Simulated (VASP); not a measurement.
Wanted: the native input for a VASP 6.6.1 run.

| Item | Value |
| --- | --- |
| Task | single point |
| Functional | PBEsol |
| Potentials or basis | VASP PAW PBE potentials, release 64 (In_d, As) |
| Cutoff | 500 eV |
| k mesh | 8 × 6 × 8 |
| Occupations | gaussian, width 0.01 eV |
| Spin | no spin polarisation |
| Dipole correction | no |
| Further INCAR settings | ALGO = Normal; EDIFF = 1e-06; NBANDS = 26 |

The structure of InAs (hb.eA) lies in POSCAR:

```
InAs
1.0
    4.1979969244      0.0000000000      0.0000000000
    0.0000000000      5.9368641375      0.0000000000
    0.0000000000      0.0000000000      4.3916636979
In As
2 2
Direct
    0.0000000000      0.0000000000      0.0000000000
    0.5000000000      0.5000000000      0.5000056000
    0.5000000000      0.2500000000      0.0000000000
    0.0000000000      0.7500000000      0.5000056000
```

The input as run:

INCAR

```
SYSTEM = InAs
ALGO     = Normal         ! electronic algorithm
EDIFF    = 1E-6           ! SCF threshold, eV
ENCUT    = 500            ! plane-wave cutoff, eV
GGA      = PS             ! functional
GGA_COMPAT= .FALSE.      
ISIF     = 2              ! what is computed and relaxed
ISMEAR   = 0              ! smearing method
LASPH    = .TRUE.         ! aspherical terms in the spheres
LCHARG   = .FALSE.        ! write CHGCAR
LREAL    = .FALSE.        ! projectors in reciprocal space
LWAVE    = .FALSE.        ! write WAVECAR
NBANDS   = 26             ! bands
NELM     = 120            ! most SCF steps
PREC     = Accurate       ! precision mode
SIGMA    = 0.01           ! smearing width, eV
```

KPOINTS

```
k-points
0
G
  8 6 8
  0 0 0
```

Potentials or basis: VASP PAW PBE potentials, release 64 (In_d, As).

The run is started by

```console
$ cat potpaw_PBE.64/In_d/POTCAR potpaw_PBE.64/As/POTCAR > POTCAR
$ mpirun -np 1 vasp_std > vasp.out
```

Results of the run:

```json
{"Pressure": "2.1 GPa", "Largest force": "0.391 eV/Å", "Band gap on the k mesh": "0.06 eV"}
```

Caveat: the PAW data sets were made with another functional, which shifts forces and pressure a little; spin-orbit coupling is left out, which moves the levels of the heavy elements.

Wall time 3.4 min on 1 thread of Intel Xeon 6975P-C, with other jobs on the host, peak memory 0.37 GiB.
